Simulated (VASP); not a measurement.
Here is a VASP 6.6.1 calculation.

Contents of INCAR:

```
SYSTEM = C
PREC     = Accurate       ! precision mode
ENCUT    = 520            ! plane-wave cutoff, eV
EDIFF    = 1E-8           ! SCF threshold, eV
ISMEAR   = -1             ! smearing method
SIGMA    = 0.03           ! smearing width, eV
LREAL    = .FALSE.        ! projectors in reciprocal space
LASPH    = .TRUE.         ! aspherical terms in the spheres
NELM     = 120            ! most SCF steps
ALGO     = Normal         ! electronic algorithm
ISIF     = 2              ! what is computed and relaxed
LWAVE    = .FALSE.        ! write WAVECAR
LCHARG   = .FALSE.        ! write CHGCAR
GGA      = PE             ! functional
LEFG     = .TRUE.       
NBANDS   = 8              ! bands
GGA_COMPAT= .FALSE.
```

Contents of KPOINTS:

```
regular mesh
0
G
  16 16 16
  0 0 0
```

Contents of POSCAR:

```
C
1.0
   -1.1601191344      1.1601191344      1.1601191344
    1.1601191344     -1.1601191344      1.1601191344
    1.1601191344      1.1601191344     -1.1601191344
C
1
Direct
    0.0000000000      0.0000000000      0.0000000000
```

Potentials or basis: VASP PAW PBE potentials, release 64 (C).

Run with:

```sh
$ cat potpaw_PBE.64/C/POTCAR > POTCAR
$ mpirun -np 1 vasp_std > vasp.out
```

**Question.** Predict the pressure.

**Answer.** 13.4 GPa.

**Question.** Predict the band gap on the k mesh.

**Answer.** Zero (bands 2 and 3 overlap by 15.04 eV).

Caveat: the cell stands under pressure.

Time and hardware: the VASP run behind this took 6 s of wall time on one MPI rank of Intel Xeon 8259CL. The host was shared with other jobs.
